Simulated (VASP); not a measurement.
# TaAuN2 (R-3m) in VASP: single point with LDA

Aim: the single point of TaAuN2 with LDA.

Program: VASP 6.6.1. These are calculated values, not measurements. Logs are shortened: lines on timing, memory, paths and dates and some standing lists are left out, and cuts for length are marked.

### Step 1. The cell of the first run

The structure is trigonal, space group R-3m (No. 166). Conventional cell: a = 3.094 Å, b = 3.094 Å, c = 18.481 Å, α = 90.00°, β = 90.00°, γ = 120.00°. Ta (site symmetry -3m) has 6 N at 2.08 Å within 2.8 Å. Within 2.7 Å of Au (site symmetry -3m) lie 2 N at 2.02 Å. Within 2.8 Å of N (site symmetry 3m) lie 1 Au at 2.02 Å and 3 Ta at 2.08 Å and 3 N at 2.78 Å.

### Step 2. Single point, LDA, non-collinear spin, zero start, spin-orbit coupling

Contents of INCAR:

```
PREC = Accurate
ENCUT = 700
EDIFF = 1E-6
ISMEAR = -1
SIGMA = 0.1
LREAL = F
LASPH = T
NELM = 200
ALGO = Normal
ISIF = 2
LWAVE = F
LCHARG = F
MAGMOM = 0 0 0 0 0 0 0 0 0 0 0 0
LORBIT = 11
LSORBIT = T
GGA_COMPAT = F
LORBMOM = T
LMAXMIX = 4
NBANDS = 56
```

Contents of KPOINTS:

```
Automatic mesh
0
Gamma
  7 7 7
```

Contents of POSCAR:

```
TaAuN2
1.0
    3.0937980525      0.0000000000      0.0000000000
   -1.5468990263      2.6793077076     -0.0000008858
    0.0000000000     -1.7862031018      6.1602125466
Ta Au N
1 1 2
Direct
    0.5000000000      0.0000000000      0.5000000000
    0.0000000000      0.0000000000      0.0000000000
    0.1091359001      0.2182718001      0.3274077002
    0.8908640999      0.7817281999      0.6725922998
```

Potentials or basis: VASP PAW LDA potentials, release 64 (Ta_sv_GW, Au_sv_GW, N).

Launch:

```
$ cat potpaw_LDA.64/Ta_sv_GW/POTCAR potpaw_LDA.64/Au_sv_GW/POTCAR potpaw_LDA.64/N/POTCAR > POTCAR
$ mpirun -np 1 vasp_ncl > vasp.out
```

OUTCAR:

```text
PREC = Accurate
   ENCUT = 700
   EDIFF = 1E-6
   ISMEAR = -1
   LREAL = F
   LASPH = T
   NELM = 200
   ISIF = 2
   LORBIT = 11
   LSORBIT = T

 ion  position               nearest neighbor table
   1  0.500  0.000  0.500-   3 2.08   4 2.08   4 2.08   3 2.08   3 2.08   4 2.08
   2  0.000  0.000  0.000-   3 2.02   4 2.02
   3  0.109  0.218  0.327-   2 2.02   1 2.08   1 2.08   1 2.08
   4  0.891  0.782  0.673-   2 2.02   1 2.08   1 2.08   1 2.08

  LATTYP: Found a trigonal (rhomboedric) cell.
 ALAT       =     6.4139488726
 COS(alpha) =     0.8836669966

  Lattice vectors:

 A1 = (   0.0000000000,  -1.7862031018,   6.1602125466)
 A2 = (   1.5468990262,   0.8931046058,   6.1602116608)
 A3 = (  -1.5468990263,   0.8931046058,   6.1602116608)

Analysis of symmetry for initial positions (statically):
=====================================================================
 Subroutine PRICEL returns:
 Original cell was already a primitive cell.

 Routine SETGRP: Setting up the symmetry group for a
 trigonal (rhombohedral) supercell.

 Subroutine GETGRP returns: Found 12 space group operations
 (whereof 12 operations were pure point group operations)
 out of a pool of 12 trial point group operations.

The static configuration has the point symmetry D_3d.

Analysis of symmetry for dynamics (positions and initial velocities):
=====================================================================
 Subroutine PRICEL returns:
 Original cell was already a primitive cell.

 Routine SETGRP: Setting up the symmetry group for a
 trigonal (rhombohedral) supercell.

 Subroutine GETGRP returns: Found 12 space group operations
 (whereof 12 operations were pure point group operations)
 out of a pool of 12 trial point group operations.

The dynamic configuration has the point symmetry D_3d.

Analysis of structural, dynamic, and magnetic symmetry:
=====================================================================
 Subroutine PRICEL returns:
 Original cell was already a primitive cell.

 Routine SETGRP: Setting up the symmetry group for a
 trigonal (rhombohedral) supercell.

 Subroutine GETGRP returns: Found 12 space group operations
 (whereof 12 operations were pure point group operations)
 out of a pool of 12 trial point group operations.

The overall configuration has the point symmetry D_3d.

 Subroutine INISYM returns: Found 12 space group operations
 (whereof 12 operations are pure point group operations),
 and found     1 'primitive' translations

----------------------------------------------------------------------------------------

                                     Primitive cell

  volume of cell :      51.0635

  direct lattice vectors                    reciprocal lattice vectors
     3.093798052  0.000000000  0.000000000     0.323227303  0.186615388  0.054110631
    -1.546899026  2.679307708 -0.000000886     0.000000000  0.373230776  0.108221261
     0.000000000 -1.786203102  6.160212547     0.000000000  0.000000054  0.162332077

  length of vectors
     3.093798052  3.093798052  6.413948873     0.377132805  0.388603981  0.162332077

  position of ions in fractional coordinates (direct lattice)
     0.500000000  0.000000000  0.500000000
     0.000000000  0.000000000  0.000000000
     0.109135900  0.218271800  0.327407700
     0.890864100  0.781728200  0.672592300

  ion indices of the primitive-cell ions
   primitive index   ion index
                 1           1
                 2           2
                 3           3
                 4           4

----------------------------------------------------------------------------------------

 KPOINTS: Automatic mesh

Automatic generation of k-mesh.
 Grid dimensions read from file:
[... 118 lines left out ...]
 cond. band min:       8.1110921553   @ k =   0.4286  -0.0000   0.2857
 fundamental gap:      0.1522838799
 Fermi energy:         8.0790120595

 k-point     1 :       0.0000    0.0000    0.0000
  band No.  band energies     occupation
      1     -97.0290      1.00000
      2     -97.0290      1.00000
      3     -60.4400      1.00000
      4     -60.4400      1.00000
      5     -58.9659      1.00000
      6     -58.9659      1.00000
[... 1357 lines left out ...]
     53      15.2228      0.00000
     54      15.2228      0.00000

 [... further k-points ...]

 [bands above 54 left out]

------------------------ aborting loop because EDIFF is reached ----------------------------------------

  FORCE on cell =-STRESS in cart. coord.  units (eV):
  Direction    XX          YY          ZZ          XY          YZ          ZX
  --------------------------------------------------------------------------------------
  -------------------------------------------------------------------------------------
  Total        0.3404565      0.3404565      0.6637492     -0.0000000      0.0000001     -0.0000000
  in kB       10.6822306     10.6822306     20.8259284     -0.0000000      0.0000034     -0.0000000
  external PRESSURE =      14.0634632 kB  Pullay stress =       0.0000000 kB

 VOLUME and BASIS-vectors are now :
 -----------------------------------------------------------------------------
  energy-cutoff  :      700.00
  volume of cell :       51.06
      direct lattice vectors                 reciprocal lattice vectors
     3.093798052  0.000000000  0.000000000     0.323227303  0.186615388  0.054110631
    -1.546899026  2.679307708 -0.000000886     0.000000000  0.373230776  0.108221261
     0.000000000 -1.786203102  6.160212547     0.000000000  0.000000054  0.162332077

 POSITION                                       TOTAL-FORCE (eV/Angst)
 -----------------------------------------------------------------------------------
      1.54690     -0.89310      3.08011         0.000000      0.000000      0.000000
      0.00000      0.00000      0.00000         0.000000      0.000000      0.000000
      0.00000      0.00000      2.01690        -0.000000      0.000000      0.055720
      1.54690      0.89310      4.14331         0.000000     -0.000000     -0.055720
 -----------------------------------------------------------------------------------
    total drift:                                0.000000     -0.000000      0.000000

  FREE ENERGIE OF THE ION-ELECTRON SYSTEM (eV)
  ---------------------------------------------------
  free  energy   TOTEN  =       -43.7799766569 eV

  energy  without entropy=      -43.7676403647  energy(sigma->0) =      -43.77380851

 orbital moment (x)

 # of ion     p       d       f       tot
 ------------------------------------------------
  1        -0.000  -0.000  -0.000  -0.000
  2        -0.000  -0.000   0.000  -0.000
  3         0.000   0.000   0.000   0.000
  4         0.000   0.000   0.000   0.000
 ------------------------------------------------
            0.000  -0.000  -0.000  -0.000

 orbital moment (y)

 # of ion     p       d       f       tot
 ------------------------------------------------
  1        -0.000  -0.000  -0.000  -0.000
  2         0.000  -0.000   0.000  -0.000
  3        -0.000   0.000   0.000  -0.000
  4        -0.000   0.000   0.000  -0.000
 ------------------------------------------------
           -0.000  -0.000  -0.000  -0.000

 orbital moment (z)

 # of ion     p       d       f       tot
 ------------------------------------------------
  1         0.000   0.000   0.000   0.000
  2         0.000  -0.000   0.000  -0.000
  3         0.000   0.000   0.000   0.000
  4         0.000   0.000   0.000   0.000
 ------------------------------------------------
            0.000  -0.000   0.000  -0.000

 Spin-Orbit-Coupling matrix elements

 Ion:    1  E_soc:     -2.7694250
 l=   1
     0.0000000    -0.4497716    -0.4491909
    -0.4497716     0.0000000    -0.4497716
    -0.4491909    -0.4497716     0.0000000
 l=   2
     0.0000000    -0.0023516     0.0000000    -0.0023516    -0.0088549
    -0.0023516     0.0000000    -0.0072822    -0.0030004    -0.0023516
     0.0000000    -0.0072822     0.0000000    -0.0072822     0.0000000
    -0.0023516    -0.0030004    -0.0072822     0.0000000    -0.0023516
    -0.0088549    -0.0023516     0.0000000    -0.0023516     0.0000000
 l=   3
     0.0000000    -0.0000190     0.0000000     0.0000000     0.0000000    -0.0000190    -0.0000342
    -0.0000190     0.0000000    -0.0000057     0.0000000    -0.0000057    -0.0000165    -0.0000063
     0.0000000    -0.0000057     0.0000000    -0.0000139    -0.0000002    -0.0000057     0.0000000
     0.0000000     0.0000000    -0.0000139     0.0000000    -0.0000139     0.0000000     0.0000000
[... 49 lines left out ...]
 l=   2
     0.0000000     0.0000000     0.0000000     0.0000000     0.0000000
     0.0000000     0.0000000     0.0000000     0.0000000     0.0000000
     0.0000000     0.0000000     0.0000000     0.0000000     0.0000000
     0.0000000     0.0000000     0.0000000     0.0000000     0.0000000
     0.0000000     0.0000000     0.0000000     0.0000000     0.0000000
 l=   3
     0.0000000     0.0000000     0.0000000     0.0000000     0.0000000     0.0000000     0.0000000
     0.0000000     0.0000000     0.0000000     0.0000000     0.0000000     0.0000000     0.0000000
     0.0000000     0.0000000     0.0000000     0.0000000     0.0000000     0.0000000     0.0000000
     0.0000000     0.0000000     0.0000000     0.0000000     0.0000000     0.0000000     0.0000000
     0.0000000     0.0000000     0.0000000     0.0000000     0.0000000     0.0000000     0.0000000
     0.0000000     0.0000000     0.0000000     0.0000000     0.0000000     0.0000000     0.0000000
     0.0000000     0.0000000     0.0000000     0.0000000     0.0000000     0.0000000     0.0000000

 total charge

# of ion       s       p       d       f       tot
--------------------------------------------------
    1        3.264   6.094   2.215   0.183  11.757
    2        2.344   6.669   8.452   0.025  17.490
    3        1.233   2.501   0.000   0.000   3.733
    4        1.233   2.501   0.000   0.000   3.733
--------------------------------------------------
tot          8.074  17.764  10.667   0.208  36.713

 magnetization (x)

# of ion       s       p       d       f       tot
--------------------------------------------------
    1        0.000  -0.000  -0.000   0.000   0.000
    2       -0.000   0.000   0.000  -0.000   0.000
    3        0.000   0.000   0.000   0.000   0.000
    4        0.000  -0.000   0.000   0.000  -0.000
--------------------------------------------------
tot          0.000   0.000  -0.000  -0.000   0.000

 magnetization (y)

# of ion       s       p       d       f       tot
--------------------------------------------------
    1       -0.000   0.000   0.000  -0.000  -0.000
    2       -0.000  -0.000   0.000   0.000  -0.000
    3        0.000   0.000   0.000   0.000   0.000
    4        0.000   0.000   0.000   0.000   0.000
--------------------------------------------------
tot         -0.000  -0.000   0.000  -0.000  -0.000

 magnetization (z)

# of ion       s       p       d       f       tot
--------------------------------------------------
    1        0.000   0.000   0.000   0.000   0.000
    2        0.000   0.000   0.000   0.000   0.000
    3        0.000   0.000   0.000   0.000   0.000
    4        0.000   0.000   0.000   0.000   0.000
--------------------------------------------------
tot          0.000   0.000   0.000   0.000   0.000
```

It took 10 min on 1 thread of Intel Xeon 6975P-C (Granite Rapids), shared host; peak memory 0.48 GiB.

Results:

```
Free energy                                           : -43.7800 eV
Pressure                                              : 1.4 GPa
Largest force                                         : 0.056 eV/Å
Net moment                                            : 0.00 μB per cell
Valence electrons inside the program's atomic spheres : Ta 11.76; Au 17.49; N 3.73
```

Forces on the atoms (eV/Å):
```
Ta   0.000  0.000  0.000
Au   0.000  0.000  0.000
N    0.000  0.000  0.056
N    0.000  0.000 -0.056
```

Stress tensor (GPa, compression positive):
```
1.07 0.00 0.00
0.00 1.07 0.00
0.00 0.00 2.08
```

Moments on the atoms (μB; x, y, z):
```
Ta  0.00 0.00 0.00
Au  0.00 0.00 0.00
N   0.00 0.00 0.00
N   0.00 0.00 0.00
```
